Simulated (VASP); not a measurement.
Cr:

```
CELL_PARAMETERS angstrom
-2.30903 2.30903 1.25962
2.30903 -2.30903 1.25962
2.30903 2.30903 -1.25962
ATOMIC_POSITIONS crystal
Cr 0.00000 0.00000 0.00000
Cr 0.75000 0.25000 0.50000
```

```yaml
Program: VASP 6.6.1
Task: relaxation of cell and atoms
Functional: PBE
Potentials_or_basis: VASP PAW PBE potentials, release 64 (Cr_pv)
Cutoff: 600 eV
k_mesh: 8 × 8 × 8
Occupations: gaussian, width 0.1 eV
Spin: no spin polarisation
```

At the start: pressure -14.8 GPa; volume 13.43 Å³/atom.

Problem. Where does the relaxation end?

Solution. Over 4 steps the energy falls by 54.8 meV/atom and the volume is 12.33 Å³/atom (-8.2 %); space group I4_1/amd (No. 141, to 0.05 Å).

Step by step:
| step | energy change (eV) | largest force (eV/Å) | pressure (GPa) | volume (Å³) |
| --- | --- | --- | --- | --- |
| 1 | 0.0000 | 0.0000 | -14.83 | 26.86 |
| 2 | 0.0641 | 0.0000 | 25.78 | 22.31 |
| 3 | -0.1095 | 0.0000 | -0.49 | 24.71 |
| 4 | -0.1096 | 0.0000 | 0.03 | 24.66 |

Final structure:
```yaml
crystal:
  lattice:
    - [-2.24369, 2.24369, 1.22479]
    - [2.24369, -2.24369, 1.22479]
    - [2.24369, 2.24369, -1.22479]
  atoms:
    - { symbol: Cr, position: [0.00000, 0.00000, 0.00000] }
    - { symbol: Cr, position: [0.75000, 0.25000, 0.50000] }
```

Caveat: the run has no spin polarisation.

The PBE cell relaxation behind this (2 atoms in its input) took 68 s on one MPI rank of Intel Xeon Platinum 8488C (Sapphire Rapids). The command was `mpirun -np 1 vasp_std > vasp.out`. The host was shared, so the time is rough.
